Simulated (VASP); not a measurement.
TiN: single point with PBE

Crystal: TiN.

```
Ti N
1.0
     0.00000    2.11900    2.11900
     2.11900    0.00000    2.11900
     2.11900    2.11900    0.00000
Ti N
1 1
Cartesian
  0.0000 0.0000 0.0000
  2.1190 2.1190 2.1190
```

| Property | Result |
| --- | --- |
| Program | VASP 6.6.1 |
| Task | single point |
| Functional | PBE |
| Potentials or basis | VASP PAW PBE potentials, release 64 (Ti_sv, N) |
| Cutoff | 600 eV |
| k mesh | 28 × 28 × 28 |
| Occupations | gaussian, width 0.1 eV |
| Spin | no spin polarisation |
| Dipole correction | no |
| Further INCAR settings | ALGO = Normal; EDIFF = 1e-06; NBANDS = 16 |

- Pressure: 2.1 GPa
- Band gap on the k mesh: zero (an odd number of electrons rules out a gap without spin polarisation)

Levels at points of the mesh, in eV from the Fermi level:
```tsv
k point	band 7	band 8	band 9	band 10	band 11	band 12
(0.00, 0.00, 0.00)	-2.05	-2.05	-0.62	-0.62	-0.62	0.58
(0.50, 0.00, 0.00)	-5.49	-5.49	1.69	1.69	2.36	5.74
(0.50, 0.50, 0.00)	-3.24	-3.24	-3.08	1.64	2.39	2.39
```

It took 2.8 min on 1 thread of Intel Xeon 8481C (shared host), peak memory 0.33 GiB.

Caveat: an odd number of electrons without spin polarisation forces a metal; a magnetic or distorted state may lie lower.
